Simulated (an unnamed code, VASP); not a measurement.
## Rb in VASP and in the unnamed code

The input INCAR:

```
  PREC = Accurate
  ENCUT = 520
  EDIFF = 1E-7
  ISMEAR = -1
  SIGMA = 0.1
  LREAL = False
  LASPH = True
  NELM = 100
  ALGO = Normal
  ISIF = 2
  LWAVE = False
  LCHARG = False
  GGA = CA
  NBANDS = 10
```

KPOINTS

```
Automatic mesh
0
Gamma
  2 2 2
```

The input POSCAR:

```
Rb
1.0
   -2.6859640533      2.6859640533      2.6859640533
    2.6859640533     -2.6859640533      2.6859640533
    2.6859640533      2.6859640533     -2.6859640533
Rb
1
Direct
    0.0000000000      0.0000000000      0.0000000000
```

Input for the unnamed code:

```yaml
crystal:
  lattice:
    - [-2.6859640533, 2.6859640533, 2.6859640533]
    - [2.6859640533, -2.6859640533, 2.6859640533]
    - [2.6859640533, 2.6859640533, -2.6859640533]
  atoms:
    - { symbol: Rb, position: [0.0, 0.0, 0.0] }
hamiltonian:
  xc: lda
  pseudopotentials:
    kind: paw
    paw:
      Rb: "pseudopotentials/Rb.paw"
basis:
  ecutwfc: 420
  fft_grid_basis: typed
kpoints:
  mp_grid: { grid: [2, 2, 2], shift: [0, 0, 0] }
magnetization:
  spin_polarized: false
scf:
  occupations: { method: fermi_dirac, width: 0.1 }
  lower_state_search: "off"
output:
  stress: true
```

Alike in both runs: task single point; functional LDA; k mesh 2 × 2 × 2; occupations fermi-dirac, width 0.1 eV; no spin polarisation.

|  | VASP | unnamed code |
| --- | --- | --- |
| version | VASP 6.6.1 | unnamed code |
| potentials or method | VASP PAW LDA potentials, release 64 (Rb_sv), cutoff 520 eV | plane waves (420 eV) with PAW, scalar-relativistic |
| valence electrons in the cell | 9 | 9 |

```csv
,VASP,unnamed code,unnamed code less VASP
pressure (GPa),-0.6,-0.6,+0.01
```

LDA's correlation is that of Perdew and Zunger in VASP and of Perdew and Wang (1992) in the unnamed code.

The k mesh is coarse, so the values compare programs but aren't converged.

How long it took:

|  | VASP | unnamed code |
| --- | --- | --- |
| wall time | not given | 0.27 s |
| run on | 1 core | 2 threads |
| processor | Intel Xeon 6975P-C | Arm Neoverse V2 |
| launch command | `mpirun -np 1 vasp_std > vasp.out` | `dft run input.yaml --threads 2 --pin off --max-ram 5120MiB --backend cpu --events-out ev --progress --plain --runs-dir out` |

Each time is that of a single run on a shared host, so it is rough. A run may also have computed things that aren't shown. The unnamed code was a development build.
